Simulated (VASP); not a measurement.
# K (Im-3m) in VASP: settings compared, part 2 of 2

VASP 6.6.1. Earlier steps stand in the parts before.

## 3. Single point, LDA

This run uses another cell than the first one, of 64.32 Å³/atom.

INCAR

```
PREC     = Accurate       # precision mode
ENCUT    = 500            # plane-wave cutoff, eV
EDIFF    = 1E-6           # SCF threshold, eV
ISMEAR   = -1             # smearing method
SIGMA    = 0.1            # smearing width, eV
LREAL    = False          # projectors in reciprocal space
LASPH    = True           # aspherical terms in the spheres
NELM     = 120            # most SCF steps
ALGO     = Normal         # electronic algorithm
ISIF     = 2              # what is computed and relaxed
LWAVE    = False          # write WAVECAR
LCHARG   = False          # write CHGCAR
GGA      = CA             # functional
NBANDS   = 10             # bands
GGA_COMPAT= False
```

KPOINTS

```
Automatic mesh
0
Gamma
  9 9 9
```

POSCAR

```
K
1.0
   -2.5240810138      2.5240810138      2.5240810138
    2.5240810138     -2.5240810138      2.5240810138
    2.5240810138      2.5240810138     -2.5240810138
K
1
Direct
    0.0000000000      0.0000000000      0.0000000000
```

Potentials or basis: VASP PAW LDA potentials, release 64 (K_sv).

The run is started by

```sh
$ cat potpaw_LDA.64/K_sv/POTCAR > POTCAR
$ mpirun -np 1 vasp_std > vasp.out
```

OUTCAR:

```text
PREC = Accurate
   ENCUT = 500
   EDIFF = 1E-6
   ISMEAR = -1
   LREAL = False
   LASPH = True
   NELM = 120
   ISIF = 2
   GGA = CA

 ion  position               nearest neighbor table
   1  0.000  0.000  0.000-

  LATTYP: Found a body centered cubic cell.
 ALAT       =     5.0481620276

  Lattice vectors:

 A1 = (  -2.5240810138,   2.5240810138,   2.5240810138)
 A2 = (   2.5240810138,  -2.5240810138,   2.5240810138)
 A3 = (   2.5240810138,   2.5240810138,  -2.5240810138)

Analysis of symmetry for initial positions (statically):
=====================================================================
 Subroutine PRICEL returns:
 Original cell was already a primitive cell.

 Routine SETGRP: Setting up the symmetry group for a
 body centered cubic supercell.

 Subroutine GETGRP returns: Found 48 space group operations
 (whereof 48 operations were pure point group operations)
 out of a pool of 48 trial point group operations.

The static configuration has the point symmetry O_h .

Analysis of symmetry for dynamics (positions and initial velocities):
=====================================================================
 Subroutine PRICEL returns:
 Original cell was already a primitive cell.

 Routine SETGRP: Setting up the symmetry group for a
 body centered cubic supercell.

 Subroutine GETGRP returns: Found 48 space group operations
 (whereof 48 operations were pure point group operations)
 out of a pool of 48 trial point group operations.

The dynamic configuration has the point symmetry O_h .

 Subroutine INISYM returns: Found 48 space group operations
 (whereof 48 operations are pure point group operations),
 and found     1 'primitive' translations

----------------------------------------------------------------------------------------

                                     Primitive cell

  volume of cell :      64.3235

  direct lattice vectors                    reciprocal lattice vectors
    -2.524081014  2.524081014  2.524081014     0.000000000  0.198091899  0.198091899
     2.524081014 -2.524081014  2.524081014     0.198091899  0.000000000  0.198091899
     2.524081014  2.524081014 -2.524081014     0.198091899  0.198091899  0.000000000

  length of vectors
     4.371836558  4.371836558  4.371836558     0.280144249  0.280144249  0.280144249

  position of ions in fractional coordinates (direct lattice)
     0.000000000  0.000000000  0.000000000

  ion indices of the primitive-cell ions
   primitive index   ion index
                 1           1

----------------------------------------------------------------------------------------

 KPOINTS: Automatic mesh

Automatic generation of k-mesh.
 Grid dimensions read from file:
 generate k-points for:    9    9    9

 Generating k-lattice:

  Cartesian coordinates                     Fractional coordinates (reciprocal lattice)
     0.000000000  0.022010211  0.022010211     0.111111111  0.000000000  0.000000000
     0.022010211  0.000000000  0.022010211     0.000000000  0.111111111  0.000000000
     0.022010211  0.022010211  0.000000000     0.000000000  0.000000000  0.111111111

  Length of vectors
     0.031127139  0.031127139  0.031127139

  Shift w.r.t. Gamma in fractional coordinates (k-lattice)
     0.000000000  0.000000000  0.000000000

 Subroutine IBZKPT returns following result:
 ===========================================

 Found     35 irreducible k-points:

 Following reciprocal coordinates:
            Coordinates               Weight
  0.000000  0.000000  0.000000      1.000000
  0.111111  0.000000  0.000000     12.000000
  0.222222  0.000000  0.000000     12.000000
  0.333333  0.000000  0.000000     12.000000
  0.444444  0.000000  0.000000     12.000000
  0.111111  0.111111  0.000000     24.000000
[... 16 lines left out ...]
 -0.333333  0.444444  0.111111     48.000000
 -0.444444 -0.444444  0.111111     24.000000
 [... further k-points ...]
   k-points           NKPTS =     35   k-points in BZ     NKDIM =     35   number of bands    NBANDS=     10
   number of dos      NEDOS =    301   number of ions     NIONS =      1
   total plane-waves  NPLWV =  32768
   dimension x,y,z NGX =    32 NGY =   32 NGZ =   32
   dimension x,y,z NGXF=    64 NGYF=   64 NGZF=   64
   ions per type =               1
   NGX,Y,Z   is equivalent  to a cutoff of  12.17, 12.17, 12.17 a.u.
   NGXF,Y,Z  is equivalent  to a cutoff of  24.34, 24.34, 24.34 a.u.
 SYSTEM =  unknown system
   PREC   = accura    normal or accurate (medium, high low for compatibility)
   ISTART =      0    job   : 0-new  1-cont  2-samecut
   ICHARG =      2    charge: 1-file 2-atom 10-const
   ISPIN  =      1    spin polarized calculation?
   LNONCOLLINEAR =      F non collinear calculations
   LSORBIT =      F    spin-orbit coupling
   LASPH  =      T    aspherical Exc in radial PAW
   ENCUT  =  500.0 eV  36.75 Ry    6.06 a.u.   7.97  7.97  7.97*2*pi/ulx,y,z
   NELM   =    120;   NELMIN=  2; NELMDL= -5     # of ELM steps
   EDIFF  = 0.1E-05   stopping-criterion for ELM
   LREAL  =      F    real-space projection
   EDIFFG = 0.1E-04   stopping-criterion for IOM
   NSW    =      0    number of steps for IOM
   IBRION =     -1    ionic relax: 0-MD 1-quasi-New 2-CG
   NFREE  =      0    steps in history (QN), initial steepest desc. (CG)
   ISIF   =      2    stress and relaxation
   ISYM   =      2    0-nonsym 1-usesym 2-fastsym
   POTIM  = 0.5000    time-step for ionic-motion
   TEBEG  =    0.0;   TEEND  =   0.0 temperature during run
   PSTRESS=    0.0 pullay stress
   NELECT =       9.0000    total number of electrons
   NUPDOWN=      -1.0000    fix difference up-down
   EMIN   =  10.00;   EMAX   =-10.00  energy-range for DOS
   EFERMI =   0.00;   METHOD = LEGACY
   ISMEAR =    -1;   SIGMA  =   0.10  broadening in eV -4-tet -1-fermi 0-gaus
   EFERMI_NEDOS =   21; number of points for ismear=-14 and -15
   IALGO  =     38    algorithm
   IMIX   =      4    mixing-type and parameters
     AMIX     =   0.40;   BMIX     =  1.00
     AMIX_MAG =   1.60;   BMIX_MAG =  1.00
  volume/ion in A,a.u.               =      64.32       434.08
  Fermi-wavevector in a.u.,A,eV,Ry     =   0.849896  1.606070  9.827801  0.722323
  Thomas-Fermi vector in A             =   1.965788
   LORBIT       =      0    0 simple, 1 ext, 2 COOP (PROOUT), +10 PAW based schemes
   GGA     = CA    functional components
   LHFCALC =     F    Hartree Fock is set to
   AEXX    =    0.0000 exact exchange contribution
   IVDW    =     0    specifies the selected vdW correction
   LEPSILON=     F    determine dielectric tensor
   LRPA    =     F    only Hartree local field effects (RPA)
 non-spin polarized calculation
  energy-cutoff  :      500.00
  volume of cell :       64.32
 maximum number of plane-waves:      1652
   NGX = 15   NGY = 15   NGZ = 15

 number of electron       8.9999998 magnetization

 Free energy of the ion-electron system (eV)
  ---------------------------------------------------
  ext. energy  EPLUGINS =         0.00000000
  ---------------------------------------------------
  free energy    TOTEN  =        -1.17889891 eV

  energy without entropy =       -1.15688911  energy(sigma->0) =       -1.16789401

 E-fermi :   0.0015     XC(G=0):  -6.2254

 val. band max:       -0.0681169756   @ k =  -0.3333   0.4444   0.1111
 cond. band min:       0.0272768810   @ k =   0.4444   0.0000   0.0000
 fundamental gap:      0.0953938566
 Fermi energy:         0.0014868784

 k-point     1 :       0.0000    0.0000    0.0000
  band No.  band energies     occupation
      1     -31.7485      2.00000
      2     -15.4153      2.00000
      3     -15.4153      2.00000
      4     -15.4153      2.00000
      5      -2.3680      2.00000
      6       4.2735      0.00000
      7       4.2735      0.00000
      8       4.2735      0.00000
      9       5.3013      0.00000
     10       5.3013      0.00000
[... 287 lines left out ...]
 k-point    24 :      -0.4444   -0.4444    0.1111
  band No.  band energies     occupation
      1     -31.7386      2.00000
      2     -15.5166      2.00000
      3     -15.4691      2.00000
      4     -15.4331      2.00000
      5       0.8473      0.00042
      6       0.9704      0.00012
      7       2.7882      0.00000
      8       4.2838      0.00000
      9       5.4298      0.00000
     10       6.1492      0.00000

 [... further k-points ...]

------------------------ aborting loop because EDIFF is reached ----------------------------------------

  FORCE on cell =-STRESS in cart. coord.  units (eV):
  Direction    XX          YY          ZZ          XY          YZ          ZX
  --------------------------------------------------------------------------------------
  -------------------------------------------------------------------------------------
  Total       -0.0107039     -0.0107039     -0.0107039     -0.0000000     -0.0000000      0.0000000
  in kB       -0.2666137     -0.2666137     -0.2666137     -0.0000000     -0.0000000      0.0000000
  external PRESSURE =      -0.2666137 kB  Pullay stress =       0.0000000 kB

 VOLUME and BASIS-vectors are now :
 -----------------------------------------------------------------------------
  energy-cutoff  :      500.00
  volume of cell :       64.32
      direct lattice vectors                 reciprocal lattice vectors
    -2.524081014  2.524081014  2.524081014     0.000000000  0.198091899  0.198091899
     2.524081014 -2.524081014  2.524081014     0.198091899  0.000000000  0.198091899
     2.524081014  2.524081014 -2.524081014     0.198091899  0.198091899  0.000000000

 POSITION                                       TOTAL-FORCE (eV/Angst)
 -----------------------------------------------------------------------------------
      0.00000      0.00000      0.00000         0.000000      0.000000     -0.000000
 -----------------------------------------------------------------------------------
    total drift:                                0.000000      0.000000     -0.000000

  FREE ENERGIE OF THE ION-ELECTRON SYSTEM (eV)
  ---------------------------------------------------
  free  energy   TOTEN  =        -1.1788989104 eV

  energy  without entropy=       -1.1568891096  energy(sigma->0) =       -1.16789401
```

Run time: 8.8 s. Hardware: 1 thread of Intel Xeon 8481C, shared host; peak memory 0.15 GiB.

What came out:

* Free energy: -1.1789 eV
* Pressure: 0.0 GPa
* Band gap on the k mesh: zero (an odd number of electrons rules out a gap without spin polarisation)

The gap in the log of VASP goes by the Fermi energy; the results here count the filled bands.